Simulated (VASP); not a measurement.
Set up this calculation in VASP 6.6.1, as the native input.

| Quantity | Value |
| --- | --- |
| Task | electric field gradients |
| Functional | LDA |
| Potentials or basis | VASP PAW LDA potentials, release 64 (Zr_sv, Os) |
| Cutoff | 520 eV |
| k mesh | 13 × 13 × 13 |
| Occupations | fermi-dirac, width 0.03 eV |
| Spin | no spin polarisation |
| Dipole correction | no |
| Further INCAR settings | ALGO = Normal; EDIFF = 1e-08; NBANDS = 17 |

The structure of ZrOs lies in POSCAR:

```
ZrOs
1.0
    3.2630000000      0.0000000000      0.0000000000
    0.0000000000      3.2630000000      0.0000000000
    0.0000000000      0.0000000000      3.3282600000
Zr Os
1 1
Direct
    0.5000000000      0.5000000000      0.5000000000
    0.0000000000      0.0000000000      0.0000000000
```

This cell differs from its parent crystal: zz strain of +2 %.

The input as run:

INCAR

```
PREC     = Accurate       # precision mode
ENCUT    = 520            # plane-wave cutoff, eV
EDIFF    = 1E-8           # SCF threshold, eV
ISMEAR   = -1             # smearing method
SIGMA    = 0.03           # smearing width, eV
LREAL    = F              # projectors in reciprocal space
LASPH    = T              # aspherical terms in the spheres
NELM     = 100            # most SCF steps
ALGO     = Normal         # electronic algorithm
ISIF     = 2              # what is computed and relaxed
LWAVE    = F              # write WAVECAR
LCHARG   = F              # write CHGCAR
LEFG     = T            
NBANDS   = 17             # bands
```

KPOINTS

```
Automatic mesh
0
Gamma
  13 13 13
```

Potentials or basis: VASP PAW LDA potentials, release 64 (Zr_sv, Os).

The run is started by

```console
$ cat potpaw_LDA.64/Zr_sv/POTCAR potpaw_LDA.64/Os/POTCAR > POTCAR
$ mpirun -np 1 vasp_std > vasp.out
```

Results of the run:

```yaml
Pressure: -11.1 GPa
Band_gap_on_the_k_mesh: zero (bands 10 and 11 overlap by 1.14 eV)
Largest_electric_field_gradient_by_atom: Zr -3.8; Os +38.0 V/Å²
```

Caveat: the cell differs from its parent crystal (zz strain of +2 %); the cell stands under tension; without QUAD_EFG the Cq values of the log hold for a quadrupole moment of 1 mb, not for the nuclei; spin-orbit coupling is left out, which moves the levels of the heavy elements.

Wall time 56 s on 1 thread of Intel(R) Xeon(R) Platinum 8488C (Sapphire Rapids), on a shared host, peak memory 0.23 GiB.
